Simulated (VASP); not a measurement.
# Si (a cell with a defect) in VASP: single point with PBE

Aim: the single point of Si (a cell with a defect) with PBE.

Everything below comes from runs of VASP 6.6.1. Logs are shortened: lines on timing, memory, paths and dates and some standing lists are left out, and cuts for length are marked.

## 1. The cell of the first run

The cell holds a defect, 17 atoms: a = 7.679 Å, b = 7.679 Å, c = 7.679 Å, α = 60.00°, β = 60.00°, γ = 60.00°.

## 2. Single point, PBE

Input file INCAR:

```
PREC     = Accurate       # precision mode
ENCUT    = 400            # plane-wave cutoff, eV
EDIFF    = 1E-6           # SCF threshold, eV
ISMEAR   = 0              # smearing method
SIGMA    = 0.05           # smearing width, eV
LREAL    = False          # projectors in reciprocal space
LASPH    = True           # aspherical terms in the spheres
NELM     = 120            # most SCF steps
ALGO     = Normal         # electronic algorithm
ISIF     = 2              # what is computed and relaxed
LWAVE    = False          # write WAVECAR
LCHARG   = False          # write CHGCAR
GGA      = PE             # functional
NBANDS   = 48             # bands
GGA_COMPAT= False
```

Input file KPOINTS:

```
regular mesh
0
Gamma
  2 2 2
```

Input file POSCAR:

```
Si
1.0
    0.0000000000      5.4300000000      5.4300000000
    5.4300000000      0.0000000000      5.4300000000
    5.4300000000      5.4300000000      0.0000000000
Si
17
Direct
    0.0574445672     -0.0168907919     -0.0199219153
    0.1329581031      0.1298851750      0.1268781768
   -0.0120875691      0.0168717311      0.4979654696
    0.1329626151      0.1298830571      0.6109872928
   -0.0121079190      0.5009779006      0.0138819521
    0.1329527624      0.6140076427      0.1268743094
   -0.0120934622      0.5009698895      0.4979558932
    0.0633612339      0.6477807551      0.6447855433
    0.5047658379      0.0125299263      0.0094072744
    0.6789176796      0.1092696133      0.1062762431
    0.5047658379      0.0125348987      0.4740402394
    0.6161047882      0.1538883978      0.6154016575
    0.5047541436      0.4769655617      0.0095171271
    0.6160918969      0.6184191529      0.1508508287
    0.4419021179      0.5216358195      0.5185927256
    0.6161125230      0.6183692449      0.6153836096
    0.5605107735      0.8153525783      0.8123945672
```

Potentials or basis: VASP PAW PBE potentials, release 64 (Si).

Launch:

```sh
> cat potpaw_PBE.64/Si/POTCAR > POTCAR
> mpirun -np 1 vasp_std > vasp.out
```

OUTCAR:

```text
PREC = Accurate
   ENCUT = 400
   EDIFF = 1E-6
   ISMEAR = 0
   LREAL = False
   LASPH = True
   NELM = 120
   ISIF = 2
   GGA = PE

 ion  position               nearest neighbor table
   1  0.057  0.983  0.980-   2 2.34   4 2.34   6 2.34  10 2.37
   2  0.133  0.130  0.127-   3 2.33   5 2.33   9 2.33   1 2.34
   3  0.988  0.017  0.498-   4 2.33   2 2.33  12 2.33   8 2.34
   4  0.133  0.130  0.611-   3 2.33   7 2.33  11 2.33   1 2.34
   5  0.988  0.501  0.014-   6 2.33   2 2.33  14 2.33   8 2.34
   6  0.133  0.614  0.127-   7 2.33   5 2.33  13 2.33   1 2.34
   7  0.988  0.501  0.498-   6 2.33   4 2.33  16 2.33   8 2.34
   8  0.063  0.648  0.645-   3 2.34   5 2.34   7 2.34  15 2.37
   9  0.505  0.013  0.009-  10 2.33   2 2.33  17 2.40  12 2.47  14 2.47
  10  0.679  0.109  0.106-  13 2.33   9 2.33  11 2.33   1 2.37
  11  0.505  0.013  0.474-  10 2.33   4 2.33  17 2.40  12 2.47  16 2.48
  12  0.616  0.154  0.615-  15 2.33   3 2.33  17 2.40   9 2.47  11 2.47
  13  0.505  0.477  0.010-  10 2.33   6 2.33  17 2.40  14 2.47  16 2.47
  14  0.616  0.618  0.151-  15 2.33   5 2.33  17 2.40   9 2.47  13 2.47
  15  0.442  0.522  0.519-  16 2.33  14 2.33  12 2.33   8 2.37
  16  0.616  0.618  0.615-  15 2.33   7 2.33  17 2.40  13 2.47  11 2.48
  17  0.561  0.815  0.812-  16 2.40  11 2.40  14 2.40  13 2.40   9 2.40  12 2.40

  LATTYP: Found a face centered cubic cell.
 ALAT       =    10.8600000000

  Lattice vectors:

 A1 = (   0.0000000000,   5.4300000000,   5.4300000000)
 A2 = (   5.4300000000,   0.0000000000,   5.4300000000)
 A3 = (   5.4300000000,   5.4300000000,   0.0000000000)

Analysis of symmetry for initial positions (statically):
=====================================================================
 Subroutine PRICEL returns:
 Original cell was already a primitive cell.

 Routine SETGRP: Setting up the symmetry group for a
 face centered cubic supercell.

 Subroutine GETGRP returns: Found  1 space group operations
 (whereof  1 operations were pure point group operations)
 out of a pool of 48 trial point group operations.

The static configuration has the point symmetry C_1 .

Analysis of symmetry for dynamics (positions and initial velocities):
=====================================================================
 Subroutine PRICEL returns:
 Original cell was already a primitive cell.

 Routine SETGRP: Setting up the symmetry group for a
 face centered cubic supercell.

 Subroutine GETGRP returns: Found  1 space group operations
 (whereof  1 operations were pure point group operations)
 out of a pool of 48 trial point group operations.

The dynamic configuration has the point symmetry C_1 .

 Subroutine INISYM returns: Found  1 space group operations
 (whereof  1 operations are pure point group operations),
 and found     1 'primitive' translations

----------------------------------------------------------------------------------------

                                     Primitive cell

  volume of cell :     320.2060

  direct lattice vectors                    reciprocal lattice vectors
     0.000000000  5.430000000  5.430000000    -0.092081031  0.092081031  0.092081031
     5.430000000  0.000000000  5.430000000     0.092081031 -0.092081031  0.092081031
     5.430000000  5.430000000  0.000000000     0.092081031  0.092081031 -0.092081031

  length of vectors
     7.679179644  7.679179644  7.679179644     0.159489025  0.159489025  0.159489025

  position of ions in fractional coordinates (direct lattice)
     0.057444567  0.983109208  0.980078085
     0.132958103  0.129885175  0.126878177
     0.987912431  0.016871731  0.497965470
     0.132962615  0.129883057  0.610987293
     0.987892081  0.500977901  0.013881952
     0.132952762  0.614007643  0.126874309
[... 9 lines left out ...]
     0.616112523  0.618369245  0.615383610
     0.560510773  0.815352578  0.812394567

  ion indices of the primitive-cell ions
   primitive index   ion index
                 1           1
                 2           2
                 3           3
                 4           4
                 5           5
                 6           6
[... 9 lines left out ...]
                16          16
                17          17

----------------------------------------------------------------------------------------

 KPOINTS: regular mesh

Automatic generation of k-mesh.
 Grid dimensions read from file:
 generate k-points for:    2    2    2

 Generating k-lattice:

  Cartesian coordinates                     Fractional coordinates (reciprocal lattice)
    -0.046040516  0.046040516  0.046040516     0.500000000  0.000000000  0.000000000
     0.046040516 -0.046040516  0.046040516     0.000000000  0.500000000  0.000000000
     0.046040516  0.046040516 -0.046040516     0.000000000  0.000000000  0.500000000

  Length of vectors
     0.079744512  0.079744512  0.079744512

  Shift w.r.t. Gamma in fractional coordinates (k-lattice)
     0.000000000  0.000000000  0.000000000

 Subroutine IBZKPT returns following result:
 ===========================================

 Found      8 irreducible k-points:

 Following reciprocal coordinates:
            Coordinates               Weight
  0.000000  0.000000  0.000000      1.000000
  0.500000  0.000000  0.000000      1.000000
  0.000000  0.500000  0.000000      1.000000
  0.000000  0.000000  0.500000      1.000000
  0.500000  0.500000  0.500000      1.000000
  0.500000  0.500000  0.000000      1.000000
  0.000000  0.500000  0.500000      1.000000
  0.500000  0.000000  0.500000      1.000000
   k-points           NKPTS =      8   k-points in BZ     NKDIM =      8   number of bands    NBANDS=     48
   number of dos      NEDOS =    301   number of ions     NIONS =     17
   total plane-waves  NPLWV = 125000
   dimension x,y,z NGX =    50 NGY =   50 NGZ =   50
   dimension x,y,z NGXF=   100 NGYF=  100 NGZF=  100
   ions per type =              17
   NGX,Y,Z   is equivalent  to a cutoff of  10.82, 10.82, 10.82 a.u.
   NGXF,Y,Z  is equivalent  to a cutoff of  21.65, 21.65, 21.65 a.u.
 SYSTEM =  unknown system
   PREC   = accura    normal or accurate (medium, high low for compatibility)
   ISTART =      0    job   : 0-new  1-cont  2-samecut
   ICHARG =      2    charge: 1-file 2-atom 10-const
   ISPIN  =      1    spin polarized calculation?
   LNONCOLLINEAR =      F non collinear calculations
   LSORBIT =      F    spin-orbit coupling
   LASPH  =      T    aspherical Exc in radial PAW
   ENCUT  =  400.0 eV  29.40 Ry    5.42 a.u.  12.52 12.52 12.52*2*pi/ulx,y,z
   NELM   =    120;   NELMIN=  2; NELMDL= -5     # of ELM steps
   EDIFF  = 0.1E-05   stopping-criterion for ELM
   LREAL  =      F    real-space projection
   EDIFFG = 0.1E-04   stopping-criterion for IOM
   NSW    =      0    number of steps for IOM
   IBRION =     -1    ionic relax: 0-MD 1-quasi-New 2-CG
   NFREE  =      0    steps in history (QN), initial steepest desc. (CG)
   ISIF   =      2    stress and relaxation
   ISYM   =      2    0-nonsym 1-usesym 2-fastsym
   POTIM  = 0.5000    time-step for ionic-motion
   TEBEG  =    0.0;   TEEND  =   0.0 temperature during run
   PSTRESS=    0.0 pullay stress
   NELECT =      68.0000    total number of electrons
   NUPDOWN=      -1.0000    fix difference up-down
   EMIN   =  10.00;   EMAX   =-10.00  energy-range for DOS
   EFERMI =   0.00;   METHOD = LEGACY
   ISMEAR =     0;   SIGMA  =   0.05  broadening in eV -4-tet -1-fermi 0-gaus
   EFERMI_NEDOS =   21; number of points for ismear=-14 and -15
   IALGO  =     38    algorithm
   IMIX   =      4    mixing-type and parameters
     AMIX     =   0.40;   BMIX     =  1.00
     AMIX_MAG =   1.60;   BMIX_MAG =  1.00
  volume/ion in A,a.u.               =      18.84       127.11
  Fermi-wavevector in a.u.,A,eV,Ry     =   0.976715  1.845724 12.979587  0.953973
  Thomas-Fermi vector in A             =   2.107356
   LORBIT       =      0    0 simple, 1 ext, 2 COOP (PROOUT), +10 PAW based schemes
   GGA     = PE    functional components
   LHFCALC =     F    Hartree Fock is set to
   AEXX    =    0.0000 exact exchange contribution
   IVDW    =     0    specifies the selected vdW correction
   LEPSILON=     F    determine dielectric tensor
   LRPA    =     F    only Hartree local field effects (RPA)
 non-spin polarized calculation
 Gauss-broadening in eV      SIGMA  =   0.05
  energy-cutoff  :      400.00
  volume of cell :      320.21
 maximum number of plane-waves:      5817
   NGX = 25   NGY = 25   NGZ = 25

 number of electron      67.9999999 magnetization

 Free energy of the ion-electron system (eV)
  ---------------------------------------------------
  ext. energy  EPLUGINS =         0.00000000
  ---------------------------------------------------
  free energy    TOTEN  =       -87.67451049 eV

  energy without entropy =      -87.66781297  energy(sigma->0) =      -87.67116173

 E-fermi :   6.7009     XC(G=0):  -9.6928

 val. band max:        6.6788083283   @ k =   0.5000   0.0000   0.0000
 cond. band min:       6.7396833414   @ k =   0.0000   0.0000   0.0000
 fundamental gap:      0.0608750131
 Fermi energy:         6.7009151789

 k-point     1 :       0.0000    0.0000    0.0000
  band No.  band energies     occupation
      1      -6.2126      2.00000
      2      -3.8763      2.00000
      3      -3.6312      2.00000
      4      -3.6308      2.00000
      5      -3.3751      2.00000
      6      -2.5228      2.00000
[... 38 lines left out ...]
     45       8.7421      0.00000
     46       8.8347      0.00000

 k-point     2 :       0.5000    0.0000    0.0000
  band No.  band energies     occupation
      1      -5.8132      2.00000
      2      -4.8674      2.00000
      3      -3.4045      2.00000
      4      -3.4040      2.00000
      5      -3.3455      2.00000
      6      -2.9906      2.00000
[... 38 lines left out ...]
     45       9.8158      0.00000
     46      10.1791      0.00000

 k-point     3 :       0.0000    0.5000    0.0000
  band No.  band energies     occupation
      1      -5.7335      2.00000
      2      -4.9999      2.00000
      3      -3.5871      2.00000
      4      -3.4383      2.00000
      5      -3.1843      2.00000
      6      -3.0179      2.00000
[... 38 lines left out ...]
     45       9.5200      0.00000
     46      10.1258      0.00000

 k-point     4 :       0.0000    0.0000    0.5000
  band No.  band energies     occupation
      1      -5.7336      2.00000
      2      -4.9996      2.00000
      3      -3.5870      2.00000
      4      -3.4386      2.00000
      5      -3.1841      2.00000
      6      -3.0182      2.00000
[... 38 lines left out ...]
     45       9.5199      0.00000
     46      10.1258      0.00000

 k-point     5 :       0.5000    0.5000    0.5000
  band No.  band energies     occupation
      1      -5.7336      2.00000
      2      -4.9997      2.00000
      3      -3.5870      2.00000
      4      -3.4385      2.00000
      5      -3.1842      2.00000
      6      -3.0181      2.00000
[... 38 lines left out ...]
     45       9.5199      0.00000
     46      10.1261      0.00000

 k-point     6 :       0.5000    0.5000    0.0000
  band No.  band energies     occupation
      1      -5.6041      2.00000
      2      -4.6992      2.00000
      3      -4.0685      2.00000
      4      -3.8786      2.00000
      5      -3.7893      2.00000
      6      -3.6059      2.00000
[... 38 lines left out ...]
     45      10.4053      0.00000
     46      10.4218      0.00000

 k-point     7 :       0.0000    0.5000    0.5000
  band No.  band energies     occupation
      1      -5.6042      2.00000
      2      -4.6990      2.00000
      3      -4.0685      2.00000
      4      -3.8787      2.00000
      5      -3.7891      2.00000
      6      -3.6061      2.00000
[... 38 lines left out ...]
     45      10.4052      0.00000
     46      10.4219      0.00000

 k-point     8 :       0.5000    0.0000    0.5000
  band No.  band energies     occupation
      1      -5.6042      2.00000
      2      -4.6989      2.00000
      3      -4.0685      2.00000
      4      -3.8788      2.00000
      5      -3.7890      2.00000
      6      -3.6061      2.00000
[... 38 lines left out ...]
     45      10.4052      0.00000
     46      10.4219      0.00000
 [bands above 46 left out]

------------------------ aborting loop because EDIFF is reached ----------------------------------------

  FORCE on cell =-STRESS in cart. coord.  units (eV):
  Direction    XX          YY          ZZ          XY          YZ          ZX
  --------------------------------------------------------------------------------------
  -------------------------------------------------------------------------------------
  Total        9.2784566      9.2799065      9.2757028      0.8423745     -0.8409531      0.8402004
  in kB       46.4255267     46.4327814     46.4117478      4.2148907     -4.2077784      4.2040123
  external PRESSURE =      46.4233520 kB  Pullay stress =       0.0000000 kB

 VOLUME and BASIS-vectors are now :
 -----------------------------------------------------------------------------
  energy-cutoff  :      400.00
  volume of cell :      320.21
      direct lattice vectors                 reciprocal lattice vectors
     0.000000000  5.430000000  5.430000000    -0.092081031  0.092081031  0.092081031
     5.430000000  0.000000000  5.430000000     0.092081031 -0.092081031  0.092081031
     5.430000000  5.430000000  0.000000000     0.092081031  0.092081031 -0.092081031

 POSITION                                       TOTAL-FORCE (eV/Angst)
 -----------------------------------------------------------------------------------
     10.66011      5.63375      5.65021        -0.000457      0.000539     -0.000285
      1.39423      1.41091      1.42724         0.000040      0.000368      0.000955
      2.79557      8.06832      5.45598         0.000157     -0.000328     -0.000595
      4.02293      4.03965      1.42725        -0.000331      0.000291      0.000857
      2.79569      5.43963      8.08456        -0.000322     -0.000361     -0.000247
      4.02299      1.41086      4.05599        -0.000432      0.000409      0.000671
[... 9 lines left out ...]
      6.69928      6.68702      6.70324         0.004485     -0.000101      0.000366
      8.83867      7.45488      7.47094         0.002417      0.001045      0.001151
 -----------------------------------------------------------------------------------
    total drift:                               -0.000034      0.000037     -0.000062

  FREE ENERGIE OF THE ION-ELECTRON SYSTEM (eV)
  ---------------------------------------------------
  free  energy   TOTEN  =       -87.6745104890 eV

  energy  without entropy=      -87.6678129729  energy(sigma->0) =      -87.67116173
```

It took 1.8 min on 1 thread of Intel Xeon 8481C, shared host; peak memory 0.34 GiB.

What came out:

* Free energy: -87.6745 eV
* Pressure: 4.6 GPa
* Largest force: 0.007 eV/Å
* Band gap on the k mesh: 0.06 eV

Forces on the atoms (eV/Å):
```
Si   0.000  0.001  0.000
Si   0.000  0.000  0.001
Si   0.000  0.000 -0.001
Si   0.000  0.000  0.001
Si   0.000  0.000  0.000
Si   0.000  0.000  0.001
Si   0.001  0.000  0.000
Si   0.000  0.000  0.000
Si  -0.005  0.000 -0.002
Si   0.003 -0.003 -0.006
Si  -0.001  0.004 -0.001
Si  -0.001  0.000 -0.004
Si   0.002 -0.002  0.006
Si  -0.001 -0.005  0.000
Si  -0.004  0.005  0.004
Si   0.004  0.000  0.000
Si   0.002  0.001  0.001
```

Levels at points of the mesh, in eV from the valence-band top:
| k point | band 32 | band 33 | band 34 | band 35 | band 36 | band 37 |
| --- | --- | --- | --- | --- | --- | --- |
| (0.00, 0.00, 0.00) | -0.60 | -0.60 | -0.42 | 0.06 | 0.06 | 0.37 |
| (0.50, 0.00, 0.00) | -1.18 | -1.18 | 0.00 | 0.51 | 0.51 | 1.32 |
| (0.00, 0.50, 0.00) | -1.27 | -0.76 | -0.25 | 0.36 | 0.72 | 1.03 |
| (0.00, 0.00, 0.50) | -1.27 | -0.76 | -0.25 | 0.36 | 0.72 | 1.03 |
| (0.50, 0.50, 0.50) | -1.27 | -0.76 | -0.25 | 0.36 | 0.72 | 1.03 |
| (0.50, 0.50, 0.00) | -1.63 | -0.33 | -0.19 | 0.58 | 1.53 | 1.57 |
| (0.00, 0.50, 0.50) | -1.63 | -0.33 | -0.19 | 0.58 | 1.53 | 1.57 |
| (0.50, 0.00, 0.50) | -1.63 | -0.33 | -0.19 | 0.58 | 1.53 | 1.57 |

Caveat: the k points lie up to 0.50 Å⁻¹ apart.
